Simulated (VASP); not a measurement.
# Tl (Im-3m) in VASP: notebook

The runs below take Tl through relaxation of cell and atoms, single point, with PBEsol.

Program: VASP 6.6.1. These are calculated values, not measurements. Logs are shortened: lines on timing, memory, paths and dates and some standing lists are left out, and cuts for length are marked.

## (1) The cell of the first run

Symmetry: Im-3m, No. 229, cubic system. Conventional cell: a = 3.853 Å, b = 3.853 Å, c = 3.853 Å, α = 90.00°, β = 90.00°, γ = 90.00°. Within 4.4 Å of Tl (site symmetry m-3m) lie 14 Tl at 3.34 to 3.85 Å.

This isn't the form of Tl at room conditions, which is hcp.

## (2) Relaxation of cell and atoms, PBEsol

INCAR

```
  PREC = Accurate
  ENCUT = 500
  EDIFF = 1E-7
  ISMEAR = -1
  SIGMA = 0.1
  LREAL = False
  LASPH = True
  NELM = 120
  ALGO = Normal
  ISIF = 3
  LWAVE = False
  LCHARG = False
  GGA = PS
  IBRION = 2
  NSW = 60
  EDIFFG = -0.005
  GGA_COMPAT = False
  NELMIN = 4
```

KPOINTS

```
regular mesh
0
Gamma
  16 16 16
```

POSCAR

```
Tl
1.0
   -1.9263637944      1.9263637944      1.9263637944
    1.9263637944     -1.9263637944      1.9263637944
    1.9263637944      1.9263637944     -1.9263637944
Tl
1
Direct
    0.0000000000      0.0000000000      0.0000000000
```

Potentials or basis: VASP PAW PBE potentials, release 64 (Tl_d).

Launch:

```sh
$ cat potpaw_PBE.64/Tl_d/POTCAR > POTCAR
$ mpirun -np 1 vasp_std > vasp.out
```

OUTCAR:

```text
PREC = Accurate
   ENCUT = 500
   EDIFF = 1E-7
   ISMEAR = -1
   LREAL = False
   LASPH = True
   NELM = 120
   ISIF = 3
   GGA = PS
   IBRION = 2
   NSW = 60
   EDIFFG = -0.005
   NELMIN = 4

 ion  position               nearest neighbor table
   1  0.000  0.000  0.000-

  LATTYP: Found a body centered cubic cell.
 ALAT       =     3.8527275888

  Lattice vectors:

 A1 = (  -1.9263637944,   1.9263637944,   1.9263637944)
 A2 = (   1.9263637944,  -1.9263637944,   1.9263637944)
 A3 = (   1.9263637944,   1.9263637944,  -1.9263637944)

Analysis of symmetry for initial positions (statically):
=====================================================================
 Subroutine PRICEL returns:
 Original cell was already a primitive cell.

 Routine SETGRP: Setting up the symmetry group for a
 body centered cubic supercell.

 Subroutine GETGRP returns: Found 48 space group operations
 (whereof 48 operations were pure point group operations)
 out of a pool of 48 trial point group operations.

The static configuration has the point symmetry O_h .

Analysis of symmetry for dynamics (positions and initial velocities):
=====================================================================
 Subroutine PRICEL returns:
 Original cell was already a primitive cell.

 Routine SETGRP: Setting up the symmetry group for a
 body centered cubic supercell.

 Subroutine GETGRP returns: Found 48 space group operations
 (whereof 48 operations were pure point group operations)
 out of a pool of 48 trial point group operations.

The dynamic configuration has the point symmetry O_h .

 Subroutine INISYM returns: Found 48 space group operations
 (whereof 48 operations are pure point group operations),
 and found     1 'primitive' translations

----------------------------------------------------------------------------------------

                                     Primitive cell

  volume of cell :      28.5940

  direct lattice vectors                    reciprocal lattice vectors
    -1.926363794  1.926363794  1.926363794     0.000000000  0.259556373  0.259556373
     1.926363794 -1.926363794  1.926363794     0.259556373  0.000000000  0.259556373
     1.926363794  1.926363794 -1.926363794     0.259556373  0.259556373  0.000000000

  length of vectors
     3.336559966  3.336559966  3.336559966     0.367068143  0.367068143  0.367068143

  position of ions in fractional coordinates (direct lattice)
     0.000000000  0.000000000  0.000000000

  ion indices of the primitive-cell ions
   primitive index   ion index
                 1           1

----------------------------------------------------------------------------------------

 KPOINTS: regular mesh

Automatic generation of k-mesh.
 Grid dimensions read from file:
 generate k-points for:   16   16   16

 Generating k-lattice:

  Cartesian coordinates                     Fractional coordinates (reciprocal lattice)
     0.000000000  0.016222273  0.016222273     0.062500000  0.000000000  0.000000000
     0.016222273  0.000000000  0.016222273     0.000000000  0.062500000  0.000000000
     0.016222273  0.016222273  0.000000000     0.000000000  0.000000000  0.062500000

  Length of vectors
     0.022941759  0.022941759  0.022941759

  Shift w.r.t. Gamma in fractional coordinates (k-lattice)
     0.000000000  0.000000000  0.000000000

 Subroutine IBZKPT returns following result:
 ===========================================

 Found    145 irreducible k-points:

 Following reciprocal coordinates:
            Coordinates               Weight
  0.000000  0.000000  0.000000      1.000000
[... 45 lines left out ...]
   NSW    =     60    number of steps for IOM
   IBRION =      2    ionic relax: 0-MD 1-quasi-New 2-CG
   NFREE  =      1    steps in history (QN), initial steepest desc. (CG)
   ISIF   =      3    stress and relaxation
   ISYM   =      2    0-nonsym 1-usesym 2-fastsym
   POTIM  = 0.5000    time-step for ionic-motion
   TEBEG  =    0.0;   TEEND  =   0.0 temperature during run
   PSTRESS=    0.0 pullay stress
   NELECT =      13.0000    total number of electrons
   NUPDOWN=      -1.0000    fix difference up-down
   EMIN   =  10.00;   EMAX   =-10.00  energy-range for DOS
   EFERMI =   0.00;   METHOD = LEGACY
   ISMEAR =    -1;   SIGMA  =   0.10  broadening in eV -4-tet -1-fermi 0-gaus
   EFERMI_NEDOS =   21; number of points for ismear=-14 and -15
   IALGO  =     38    algorithm
   IMIX   =      4    mixing-type and parameters
     AMIX     =   0.40;   BMIX     =  1.00
     AMIX_MAG =   1.60;   BMIX_MAG =  1.00
  volume/ion in A,a.u.               =      28.59       192.96
  Fermi-wavevector in a.u.,A,eV,Ry     =   1.258822  2.378829 21.560237  1.584633
  Thomas-Fermi vector in A             =   2.392412
   LORBIT       =      0    0 simple, 1 ext, 2 COOP (PROOUT), +10 PAW based schemes
   GGA     = PS    functional components
   LHFCALC =     F    Hartree Fock is set to
   AEXX    =    0.0000 exact exchange contribution
   IVDW    =     0    specifies the selected vdW correction
   LEPSILON=     F    determine dielectric tensor
   LRPA    =     F    only Hartree local field effects (RPA)
 conjugate gradient relaxation of ions
 non-spin polarized calculation
  energy-cutoff  :      500.00
  volume of cell :       28.59
 maximum number of plane-waves:       736
   NGX = 13   NGY = 13   NGZ = 13

--------------------------------------- Ionic step        1  -------------------------------------------

 number of electron      13.0000008 magnetization

 Free energy of the ion-electron system (eV)
  ---------------------------------------------------
  ext. energy  EPLUGINS =         0.00000000
  ---------------------------------------------------
  free energy    TOTEN  =        -2.63453106 eV

  energy without entropy =       -2.61924167  energy(sigma->0) =       -2.62688637

------------------------ aborting loop because EDIFF is reached ----------------------------------------

  FORCE on cell =-STRESS in cart. coord.  units (eV):
  Direction    XX          YY          ZZ          XY          YZ          ZX
  --------------------------------------------------------------------------------------
  -------------------------------------------------------------------------------------
  Total       -0.0094221     -0.0094221     -0.0094221     -0.0000000      0.0000000      0.0000000
  in kB       -0.5279362     -0.5279362     -0.5279362     -0.0000000      0.0000000      0.0000000
  external PRESSURE =      -0.5279362 kB  Pullay stress =       0.0000000 kB

 VOLUME and BASIS-vectors are now :
 -----------------------------------------------------------------------------
  energy-cutoff  :      500.00
  volume of cell :       28.59
      direct lattice vectors                 reciprocal lattice vectors
    -1.926363794  1.926363794  1.926363794     0.000000000  0.259556373  0.259556373
     1.926363794 -1.926363794  1.926363794     0.259556373  0.000000000  0.259556373
     1.926363794  1.926363794 -1.926363794     0.259556373  0.259556373  0.000000000

 POSITION                                       TOTAL-FORCE (eV/Angst)
 -----------------------------------------------------------------------------------
      0.00000      0.00000      0.00000         0.000000     -0.000000      0.000000
 -----------------------------------------------------------------------------------
    total drift:                                0.000000      0.000000      0.000000

  FREE ENERGIE OF THE ION-ELECTRON SYSTEM (eV)
  ---------------------------------------------------
  free  energy   TOTEN  =        -2.6345310610 eV

  energy  without entropy=       -2.6192416721  energy(sigma->0) =       -2.62688637

--------------------------------------- Ionic step        2  -------------------------------------------

 number of electron      13.0000008 magnetization

 Free energy of the ion-electron system (eV)
  ---------------------------------------------------
  ext. energy  EPLUGINS =         0.00000000
  ---------------------------------------------------
  free energy    TOTEN  =        -2.63453766 eV

  energy without entropy =       -2.61926875  energy(sigma->0) =       -2.62690320

 E-fermi :   6.3780     XC(G=0): -10.3757

 val. band max:        6.3083733138   @ k =  -0.3750   0.4375   0.1875
 cond. band min:       6.4024845546   @ k =  -0.3750   0.3750   0.1250
 fundamental gap:      0.0941112408
 Fermi energy:         6.3779538104

 k-point     1 :       0.0000    0.0000    0.0000
  band No.  band energies     occupation
      1      -5.2120      2.00000
      2      -5.2120      2.00000
      3      -5.2120      2.00000
      4      -4.7747      2.00000
      5      -4.7747      2.00000
      6      -3.6745      2.00000
      7      17.2587      0.00000
      8      17.2587      0.00000
      9      17.2587      0.00000
     10      18.7232      0.00000
[... 287 lines left out ...]
 k-point    24 :       0.2500    0.1875    0.0000
  band No.  band energies     occupation
      1      -5.3360      2.00000
      2      -5.1857      2.00000
      3      -4.8470      2.00000
      4      -4.8343      2.00000
      5      -4.6932      2.00000
      6      -0.2910      2.00000
      7       7.1381      0.00100
      8       9.8578      0.00000
      9      13.3922      0.00000
     10      18.4133      0.00000

 [... further k-points ...]

------------------------ aborting loop because EDIFF is reached ----------------------------------------

  FORCE on cell =-STRESS in cart. coord.  units (eV):
  Direction    XX          YY          ZZ          XY          YZ          ZX
  --------------------------------------------------------------------------------------
  -------------------------------------------------------------------------------------
  Total        0.0010406      0.0010406      0.0010406     -0.0000000     -0.0000000     -0.0000000
  in kB        0.0583838      0.0583838      0.0583838     -0.0000000     -0.0000000     -0.0000000
  external PRESSURE =       0.0583838 kB  Pullay stress =       0.0000000 kB

 VOLUME and BASIS-vectors are now :
 -----------------------------------------------------------------------------
  energy-cutoff  :      500.00
  volume of cell :       28.56
      direct lattice vectors                 reciprocal lattice vectors
    -1.925488175  1.925488175  1.925488175     0.000000000  0.259674407  0.259674407
     1.925488175 -1.925488175  1.925488175     0.259674407  0.000000000  0.259674407
     1.925488175  1.925488175 -1.925488175     0.259674407  0.259674407  0.000000000

 POSITION                                       TOTAL-FORCE (eV/Angst)
 -----------------------------------------------------------------------------------
      0.00000      3.85098      0.00000        -0.000000      0.000000     -0.000000
 -----------------------------------------------------------------------------------
    total drift:                               -0.000000     -0.000000      0.000000

  FREE ENERGIE OF THE ION-ELECTRON SYSTEM (eV)
  ---------------------------------------------------
  free  energy   TOTEN  =        -2.6345376570 eV

  energy  without entropy=       -2.6192687483  energy(sigma->0) =       -2.62690320

 reached required accuracy - stopping structural energy minimisation
```

Run time: 23 s. Hardware: 1 thread of Intel Xeon 8481C, shared host; peak memory 0.17 GiB.

Results:

```
Free energy                           : -2.6345 eV
Relaxed volume                        : 28.56 Å³/atom
Relaxed cell                          : a = 3.335 Å, b = 3.335 Å, c = 3.335 Å, α = 109.47°, β = 109.47°, γ = 109.47°
Space group after relaxing (to 0.1 Å) : Im-3m (No. 229)
Energy gained by relaxing             : 0.0 meV/atom
Ionic steps                           : 2
Pressure after relaxing               : 0.0 GPa
Band gap on the k mesh                : zero (an odd number of electrons rules out a gap without spin polarisation)
```

Final structure:
```
Tl
1.0
    -1.92549    1.92549    1.92549
     1.92549   -1.92549    1.92549
     1.92549    1.92549   -1.92549
Tl
1
Direct
  0.00000 0.00000 0.00000
```

Levels at points of the mesh, in eV from the Fermi level:
| k point | band 4 | band 5 | band 6 | band 7 | band 8 | band 9 |
| --- | --- | --- | --- | --- | --- | --- |
| (0.00, 0.00, 0.00) | -11.15 | -11.15 | -10.05 | 10.88 | 10.88 | 10.88 |
| (0.50, 0.00, 0.00) | -11.15 | -10.86 | -4.99 | -2.75 | 5.85 | 7.18 |
| (0.50, 0.50, 0.50) | -10.94 | -10.94 | -1.55 | 1.44 | 1.44 | 1.44 |

Caveat: the PAW data sets were made with another functional, which shifts forces and pressure a little; spin-orbit coupling is left out, which moves the levels of the heavy elements.

## (3) Single point, PBEsol (20.36 Å³/atom)

This run uses another cell than the first one, of 20.36 Å³/atom.

INCAR

```
  ALGO = Normal
  EDIFF = 1E-6
  ENCUT = 500
  GGA = PS
  GGA_COMPAT = F
  ISIF = 2
  ISMEAR = -1
  LASPH = T
  LCHARG = T
  LELF = T
  LREAL = F
  LVHAR = T
  LWAVE = F
  NBANDS = 12
  NELM = 120
  PREC = Accurate
  SIGMA = 0.1
```

KPOINTS

```
k-points
0
Gamma
  16 16 16
```

POSCAR

```
Tl
1.0
   -1.7201446607      1.7201446607      1.7201446607
    1.7201446607     -1.7201446607      1.7201446607
    1.7201446607      1.7201446607     -1.7201446607
Tl
1
Direct
    0.0000000000      0.0000000000      0.0000000000
```

Potentials or basis: VASP PAW PBE potentials, release 64 (Tl_d).

Launch:

```sh
$ cat potpaw_PBE.64/Tl_d/POTCAR > POTCAR
$ mpirun -np 1 vasp_std > vasp.out
```

It took 16 s on 1 thread of Intel Xeon 8481C, shared host; peak memory 0.16 GiB.

The run converged. Its results:

* Free energy: -2.0733 eV
* Pressure: 31.2 GPa
* Band gap on the k mesh: zero (an odd number of electrons rules out a gap without spin polarisation)

Levels at points of the mesh, in eV from the Fermi level:
| k point | band 3 | band 4 | band 5 | band 6 | band 7 | band 8 | band 9 | band 10 |
| --- | --- | --- | --- | --- | --- | --- | --- | --- |
| (0.00, 0.00, 0.00) | -12.59 | -12.59 | -11.66 | -11.66 | 12.70 | 12.70 | 12.70 | 14.98 |
| (0.50, 0.00, 0.00) | -11.72 | -11.62 | -11.01 | -4.74 | -4.54 | 7.30 | 7.85 | 13.20 |
| (0.50, 0.50, 0.50) | -11.17 | -11.17 | -11.17 | 0.68 | 1.15 | 1.15 | 1.15 | 7.88 |

Caveat: the cell stands under pressure; the PAW data sets were made with another functional, which shifts forces and pressure a little; spin-orbit coupling is left out, which moves the levels of the heavy elements.

The gap in the log of VASP goes by the Fermi energy; the results here count the filled bands.